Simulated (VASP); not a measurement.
Wanted: the native input for a VASP 6.6.1 run.

```yaml
Task: relaxation of cell and atoms
Functional: PBE
Potentials_or_basis: VASP PAW PBE potentials, release 64 (Ir, Rh_pv)
Cutoff: 600 eV
k_mesh: 6 × 6 × 6
Occupations: gaussian, width 0.1 eV
Spin: no spin polarisation
Dipole_correction: no
Further_INCAR_settings: ALGO = Fast; EDIFF = 1e-07; IBRION = 2; EDIFFG = -0.04; NSW = 90; ISIF = 3
```

The structure of IrRh4 lies in POSCAR:

```
IrRh4
1.0
   -3.0024367300      3.0024367300      1.8989077200
    3.0024367300     -3.0024367300      1.8989077200
    3.0024367300      3.0024367300     -1.8989077200
Ir Rh
1 4
Direct
    0.0000000000      0.0000000000      0.0000000000
    0.8000000000      0.6000000000      0.4000000000
    0.2000000000      0.4000000000      0.6000000000
    0.4000000000      0.8000000000      0.2000000000
    0.6000000000      0.2000000000      0.8000000000
```

These files were run (other wordings do the same):

INCAR

```
SYSTEM = IrRh4
ALGO = Fast ; EDIFF = 1E-7
EDIFFG = -0.04 ; ENCUT = 600
GGA = PE ; IBRION = 2
ISIF = 3 ; ISMEAR = 0
LASPH = .True. ; LCHARG = .False.
LREAL = .False. ; LWAVE = .False.
NELM = 60 ; NSW = 90
PREC = Accurate ; SIGMA = 0.1
```

KPOINTS

```
k-points
0
Gamma
  6 6 6
  0 0 0
```

Potentials or basis: VASP PAW PBE potentials, release 64 (Ir, Rh_pv).

The run is started by

```console
$ cat potpaw_PBE.64/Ir/POTCAR potpaw_PBE.64/Rh_pv/POTCAR > POTCAR
$ mpirun -np 1 vasp_std > vasp.out
```

Results of the run:

- Relaxed volume: 14.11 Å³/atom
- Relaxed cell: a = 4.699 Å, b = 4.699 Å, c = 4.699 Å, α = 99.58°, β = 99.58°, γ = 131.84°
- Space group after relaxing (to 0.1 Å): I4/m (No. 87)
- Energy gained by relaxing: 12.1 meV/atom
- Ionic steps: 7
- Pressure after relaxing: 0.2 GPa
- Largest force after relaxing: 0.013 eV/Å
- Band gap on the k mesh: zero (an odd number of electrons rules out a gap without spin polarisation)

Caveat: spin-orbit coupling is left out, which moves the levels of the heavy elements.

It took 43 min on 1 thread of Intel Xeon 8259CL, on a shared host, peak memory 0.29 GiB.
